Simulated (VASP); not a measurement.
# WSeS in VASP: single point with PBEsol+D3(BJ)

Aim: the single point of WSeS with PBEsol+D3(BJ).

All numbers are computed with VASP 6.6.1; they aren't measurements. Logs are shortened: lines on timing, memory, paths and dates and some standing lists are left out, and cuts for length are marked.

### 1 The cell of the first run

The cell holds a slab with vacuum, 3 atoms: a = 3.228 Å, b = 3.228 Å, c = 24.520 Å, α = 90.00°, β = 90.00°, γ = 120.00°.

### 2 Single point, PBEsol+D3(BJ)

File INCAR:

```
SYSTEM = WSeS
  ALGO = Normal
  DIPOL = 0.5 0.5 0.617
  EDIFF = 1E-6
  ENCUT = 400
  GGA = PS
  GGA_COMPAT = .False.
  IDIPOL = 3
  ISIF = 2
  ISMEAR = 0
  IVDW = 12
  LASPH = .True.
  LCHARG = .False.
  LDIPOL = .True.
  LREAL = .False.
  LWAVE = .False.
  NBANDS = 20
  NELM = 120
  NELMDL = -8
  PREC = Accurate
  SIGMA = 0.04
```

File KPOINTS:

```
k-points
0
Gamma
  12 12 1
  0 0 0
```

File POSCAR:

```
WSeS
1.0
    3.2277828047      0.0000000000      0.0000000000
   -1.6138914023      2.7953419068      0.0000000000
    0.0000000000      0.0000000000     24.5200000000
S W Se
1 1 1
Direct
    0.3333333333      0.6666666667      0.5528723561
    0.0000000000      0.0000000000      0.6145373711
    0.3333333333      0.6666666667      0.6837209996
```

Potentials or basis: VASP PAW PBE potentials, release 64 (S, W_sv, Se).

Run with:

```
$ cat potpaw_PBE.64/S/POTCAR potpaw_PBE.64/W_sv/POTCAR potpaw_PBE.64/Se/POTCAR > POTCAR
$ mpirun -np 1 vasp_std > vasp.out
```

OUTCAR:

```text
SYSTEM = WSeS
   EDIFF = 1E-6
   ENCUT = 400
   GGA = PS
   ISIF = 2
   ISMEAR = 0
   IVDW = 12
   LASPH = .True.
   LREAL = .False.
   NELM = 120
   NELMDL = -8
   PREC = Accurate
 IVDW          = 12

 ion  position               nearest neighbor table
   1  0.333  0.667  0.553-   2 2.40   2 2.40   2 2.40
   2  0.000  0.000  0.615-   1 2.40   1 2.40   1 2.40   3 2.52   3 2.52   3 2.52
   3  0.333  0.667  0.684-   2 2.52   2 2.52   2 2.52

  LATTYP: Found a hexagonal cell.
 ALAT       =     3.2277828047
 C/A-ratio  =     7.5965458284

  Lattice vectors:

 A1 = (   3.2277828047,   0.0000000000,   0.0000000000)
 A2 = (  -1.6138914023,   2.7953419068,   0.0000000000)
 A3 = (   0.0000000000,   0.0000000000,  24.5200000000)

Analysis of symmetry for initial positions (statically):
=====================================================================
 Subroutine PRICEL returns:
 Original cell was already a primitive cell.

 Routine SETGRP: Setting up the symmetry group for a
 hexagonal supercell.

 Subroutine GETGRP returns: Found  6 space group operations
 (whereof  6 operations were pure point group operations)
 out of a pool of 24 trial point group operations.

The static configuration has the point symmetry C_3v.

Analysis of symmetry for dynamics (positions and initial velocities):
=====================================================================
 Subroutine PRICEL returns:
 Original cell was already a primitive cell.

 Routine SETGRP: Setting up the symmetry group for a
 hexagonal supercell.

 Subroutine GETGRP returns: Found  6 space group operations
 (whereof  6 operations were pure point group operations)
 out of a pool of 24 trial point group operations.

The dynamic configuration has the point symmetry C_3v.

 Subroutine INISYM returns: Found  6 space group operations
 (whereof  6 operations are pure point group operations),
 and found     1 'primitive' translations

----------------------------------------------------------------------------------------

                                     Primitive cell

  volume of cell :     221.2380

  direct lattice vectors                    reciprocal lattice vectors
     3.227782805  0.000000000  0.000000000     0.309810189  0.178868996  0.000000000
    -1.613891402  2.795341907  0.000000000     0.000000000  0.357737992  0.000000000
     0.000000000  0.000000000 24.520000000     0.000000000  0.000000000  0.040783034

  length of vectors
     3.227782805  3.227782805 24.520000000     0.357737992  0.357737992  0.040783034

  position of ions in fractional coordinates (direct lattice)
     0.333333333  0.666666667  0.552872356
     0.000000000  0.000000000  0.614537371
     0.333333333  0.666666667  0.683721000

  ion indices of the primitive-cell ions
   primitive index   ion index
                 1           1
                 2           2
                 3           3

----------------------------------------------------------------------------------------

 KPOINTS: k-points

Automatic generation of k-mesh.
 Grid dimensions read from file:
 generate k-points for:   12   12    1

 Generating k-lattice:

  Cartesian coordinates                     Fractional coordinates (reciprocal lattice)
     0.025817516  0.014905750  0.000000000     0.083333333 -0.000000000  0.000000000
     0.000000000  0.029811499  0.000000000     0.000000000  0.083333333  0.000000000
     0.000000000  0.000000000  0.040783034     0.000000000  0.000000000  1.000000000

  Length of vectors
     0.029811499  0.029811499  0.040783034

  Shift w.r.t. Gamma in fractional coordinates (k-lattice)
     0.000000000  0.000000000  0.000000000

 Subroutine IBZKPT returns following result:
 ===========================================

 Found     19 irreducible k-points:

 Following reciprocal coordinates:
            Coordinates               Weight
  0.000000  0.000000  0.000000      1.000000
  0.083333  0.000000  0.000000      6.000000
  0.166667  0.000000  0.000000      6.000000
  0.250000 -0.000000  0.000000      6.000000
  0.333333 -0.000000  0.000000      6.000000
  0.416667  0.000000  0.000000      6.000000
[... 11 lines left out ...]
  0.333333  0.250000  0.000000     12.000000
  0.333333  0.333333  0.000000      2.000000
   k-points           NKPTS =     19   k-points in BZ     NKDIM =     19   number of bands    NBANDS=     20
   number of dos      NEDOS =    301   number of ions     NIONS =      3
   total plane-waves  NPLWV =  92160
   dimension x,y,z NGX =    24 NGY =   24 NGZ =  160
   dimension x,y,z NGXF=    48 NGYF=   48 NGZF=  320
   ions per type =               1   1   1
   NGX,Y,Z   is equivalent  to a cutoff of  12.36, 12.36, 10.85 a.u.
   NGXF,Y,Z  is equivalent  to a cutoff of  24.72, 24.72, 21.70 a.u.
 SYSTEM =  WSeS
   PREC   = accura    normal or accurate (medium, high low for compatibility)
   ISTART =      0    job   : 0-new  1-cont  2-samecut
   ICHARG =      2    charge: 1-file 2-atom 10-const
   ISPIN  =      1    spin polarized calculation?
   LNONCOLLINEAR =      F non collinear calculations
   LSORBIT =      F    spin-orbit coupling
   LASPH  =      T    aspherical Exc in radial PAW
   ENCUT  =  400.0 eV  29.40 Ry    5.42 a.u.   5.26  5.26 39.99*2*pi/ulx,y,z
   NELM   =    120;   NELMIN=  2; NELMDL= -8     # of ELM steps
   EDIFF  = 0.1E-05   stopping-criterion for ELM
   LREAL  =      F    real-space projection
   EDIFFG = 0.1E-04   stopping-criterion for IOM
   NSW    =      0    number of steps for IOM
   IBRION =     -1    ionic relax: 0-MD 1-quasi-New 2-CG
   NFREE  =      0    steps in history (QN), initial steepest desc. (CG)
   ISIF   =      2    stress and relaxation
   ISYM   =      2    0-nonsym 1-usesym 2-fastsym
   POTIM  = 0.5000    time-step for ionic-motion
   TEBEG  =    0.0;   TEEND  =   0.0 temperature during run
   PSTRESS=    0.0 pullay stress
   NELECT =      26.0000    total number of electrons
   NUPDOWN=      -1.0000    fix difference up-down
   EMIN   =  10.00;   EMAX   =-10.00  energy-range for DOS
   EFERMI =   0.00;   METHOD = LEGACY
   ISMEAR =     0;   SIGMA  =   0.04  broadening in eV -4-tet -1-fermi 0-gaus
   EFERMI_NEDOS =   21; number of points for ismear=-14 and -15
   IALGO  =     38    algorithm
   IMIX   =      4    mixing-type and parameters
     AMIX     =   0.40;   BMIX     =  1.00
     AMIX_MAG =   1.60;   BMIX_MAG =  1.00
  volume/ion in A,a.u.               =      73.75       497.66
  Fermi-wavevector in a.u.,A,eV,Ry     =   0.801886  1.515345  8.748837  0.643021
  Thomas-Fermi vector in A             =   1.909459
   LORBIT       =      0    0 simple, 1 ext, 2 COOP (PROOUT), +10 PAW based schemes
   GGA     = PS    functional components
   LHFCALC =     F    Hartree Fock is set to
   AEXX    =    0.0000 exact exchange contribution
   IVDW    =    12    specifies the selected vdW correction
   LEPSILON=     F    determine dielectric tensor
   LRPA    =     F    only Hartree local field effects (RPA)
 non-spin polarized calculation
 Gauss-broadening in eV      SIGMA  =   0.04
  energy-cutoff  :      400.00
  volume of cell :      221.24
 maximum number of plane-waves:      4042
 NGX is ok and might be reduce to    24
   NGX = 11   NGY = 11   NGZ = 79

 dipolmoment           0.000000      0.000000      0.000017 electrons x Angstroem

 number of electron      26.0000005 magnetization

 dipolmoment           0.000000      0.000000     -0.033838 electrons x Angstroem

 Free energy of the ion-electron system (eV)
  ---------------------------------------------------
  ext. energy  EPLUGINS =         0.00000000
  ---------------------------------------------------
  free energy    TOTEN  =       -24.20749832 eV

  energy without entropy =      -24.20749832  energy(sigma->0) =      -24.20749832

 E-fermi :  -2.1504     XC(G=0):  -3.2264

 val. band max:       -2.4792095590   @ k =   0.3333   0.3333   0.0000
 cond. band min:      -0.7551802199   @ k =   0.3333   0.3333   0.0000
 fundamental gap:      1.7240293391
 Fermi energy:        -2.1504393625

 k-point     1 :       0.0000    0.0000    0.0000
  band No.  band energies     occupation
      1     -76.3744      2.00000
      2     -40.6359      2.00000
      3     -40.4857      2.00000
      4     -40.4857      2.00000
      5     -17.3497      2.00000
      6     -15.7534      2.00000
[... 12 lines left out ...]
     19       2.7690      0.00000
     20       3.0364      0.00000

 k-point     2 :       0.0833    0.0000    0.0000
  band No.  band energies     occupation
      1     -76.3734      2.00000
      2     -40.6322      2.00000
      3     -40.5056      2.00000
      4     -40.4903      2.00000
      5     -17.2378      2.00000
      6     -15.7049      2.00000
[... 12 lines left out ...]
     19       3.0670      0.00000
     20       3.1753      0.00000

 k-point     3 :       0.1667    0.0000    0.0000
  band No.  band energies     occupation
      1     -76.3709      2.00000
      2     -40.6221      2.00000
      3     -40.5597      2.00000
      4     -40.5029      2.00000
      5     -16.9173      2.00000
      6     -15.5673      2.00000
[... 12 lines left out ...]
     19       3.5450      0.00000
     20       3.5968      0.00000

 k-point     4 :       0.2500   -0.0000    0.0000
  band No.  band energies     occupation
      1     -76.3674      2.00000
      2     -40.6328      2.00000
      3     -40.6083      2.00000
      4     -40.5202      2.00000
      5     -16.4367      2.00000
      6     -15.3651      2.00000
[... 12 lines left out ...]
     19       4.1018      0.00000
     20       4.2403      0.00000

 k-point     5 :       0.3333   -0.0000    0.0000
  band No.  band energies     occupation
      1     -76.3640      2.00000
      2     -40.7049      2.00000
      3     -40.5945      2.00000
      4     -40.5373      2.00000
      5     -15.8853      2.00000
      6     -15.1423      2.00000
[... 12 lines left out ...]
     19       4.3912      0.00000
     20       4.7941      0.00000

 k-point     6 :       0.4167    0.0000    0.0000
  band No.  band energies     occupation
      1     -76.3614      2.00000
      2     -40.7571      2.00000
      3     -40.5843      2.00000
      4     -40.5498      2.00000
      5     -15.4129      2.00000
      6     -14.9619      2.00000
[... 12 lines left out ...]
     19       4.7378      0.00000
     20       5.0100      0.00000

 k-point     7 :       0.5000   -0.0000    0.0000
  band No.  band energies     occupation
      1     -76.3605      2.00000
      2     -40.7760      2.00000
      3     -40.5806      2.00000
      4     -40.5544      2.00000
      5     -15.2190      2.00000
      6     -14.8909      2.00000
[... 12 lines left out ...]
     19       4.9652      0.00000
     20       5.1837      0.00000
[... 162 lines left out ...]
 k-point    15 :       0.3333    0.1667    0.0000
  band No.  band energies     occupation
      1     -76.3605      2.00000
      2     -40.7398      2.00000
      3     -40.5918      2.00000
      4     -40.5806      2.00000
      5     -15.2479      2.00000
      6     -14.8780      2.00000
[... 12 lines left out ...]
     19       5.3805      0.00000
     20       5.9378      0.00000

 k-point    16 :       0.4167    0.1667    0.0000
  band No.  band energies     occupation
      1     -76.3597      2.00000
      2     -40.7525      2.00000
      3     -40.5997      2.00000
      4     -40.5774      2.00000
      5     -15.0778      2.00000
      6     -14.8109      2.00000
[... 12 lines left out ...]
     19       5.8619      0.00000
     20       6.3712      0.00000

 k-point    17 :       0.2500    0.2500    0.0000
  band No.  band energies     occupation
      1     -76.3605      2.00000
      2     -40.7227      2.00000
      3     -40.6093      2.00000
      4     -40.5806      2.00000
      5     -15.2573      2.00000
      6     -14.8737      2.00000
[... 12 lines left out ...]
     19       5.3729      0.00000
     20       5.7078      0.00000

 k-point    18 :       0.3333    0.2500    0.0000
  band No.  band energies     occupation
      1     -76.3592      2.00000
      2     -40.7263      2.00000
      3     -40.6384      2.00000
      4     -40.5755      2.00000
      5     -14.9958      2.00000
      6     -14.7623      2.00000
[... 12 lines left out ...]
     19       5.0438      0.00000
     20       6.4155      0.00000

 k-point    19 :       0.3333    0.3333    0.0000
  band No.  band energies     occupation
      1     -76.3588      2.00000
      2     -40.7039      2.00000
      3     -40.6730      2.00000
      4     -40.5737      2.00000
      5     -14.9018      2.00000
      6     -14.7161      2.00000
[... 12 lines left out ...]
     19       4.3687      0.00000
     20       6.7199      0.00000

------------------------ aborting loop because EDIFF is reached ----------------------------------------

 vacuum level on the upper side and lower side of the slab       (xc-potential included)        -0.360         0.320

 Edisp (eV)   -0.79604

 E8    (eV) :    -0.5464

  FORCE on cell =-STRESS in cart. coord.  units (eV):
  Direction    XX          YY          ZZ          XY          YZ          ZX
  --------------------------------------------------------------------------------------
  -------------------------------------------------------------------------------------
  Total      -1.15000    -1.15000     0.40391    -0.00000    -0.00000     0.00000
  in kB      -8.32815    -8.32815     2.92507    -0.00000    -0.00000     0.00000
  external pressure =       -4.58 kB  Pullay stress =        0.00 kB

 VOLUME and BASIS-vectors are now :
 -----------------------------------------------------------------------------
  energy-cutoff  :      400.00
  volume of cell :      221.24
      direct lattice vectors                 reciprocal lattice vectors
     3.227782805  0.000000000  0.000000000     0.309810189  0.178868996  0.000000000
    -1.613891402  2.795341907  0.000000000     0.000000000  0.357737992  0.000000000
     0.000000000  0.000000000 24.520000000     0.000000000  0.000000000  0.040783034

 POSITION                                       TOTAL-FORCE (eV/Angst)
 -----------------------------------------------------------------------------------
     -0.00000      1.86356     13.55643        -0.000000      0.000000     -0.217438
      0.00000      0.00000     15.06846        -0.000000      0.000000      0.155980
     -0.00000      1.86356     16.76484         0.000000     -0.000000      0.061458
 -----------------------------------------------------------------------------------
    total drift:                                0.000000      0.000000      0.000320

  FREE ENERGIE OF THE ION-ELECTRON SYSTEM (eV)
  ---------------------------------------------------
  free  energy   TOTEN  =       -25.0035351848 eV

  energy  without entropy=      -25.0035351848  energy(sigma->0) =      -25.00353518

 vacuum level on the upper side and lower side of the slab         2.607         3.297
```

Run time: 4.4 min. Hardware: 1 thread of Intel Xeon (Emerald Rapids), shared host; peak memory 0.31 GiB.

What came out:

```
Free energy                : -25.0035 eV
Largest force              : 0.217 eV/Å
Band gap on the k mesh     : 1.72 eV
Dispersion energy per atom : -0.265 eV
```

Forces in eV/Å, atoms in the order of the input:
```
S    0.000  0.000 -0.217
W    0.000  0.000  0.156
Se   0.000  0.000  0.061
```

Caveat: the PAW data sets were made with another functional, which shifts forces and pressure a little; spin-orbit coupling is left out, which moves the levels of the heavy elements.
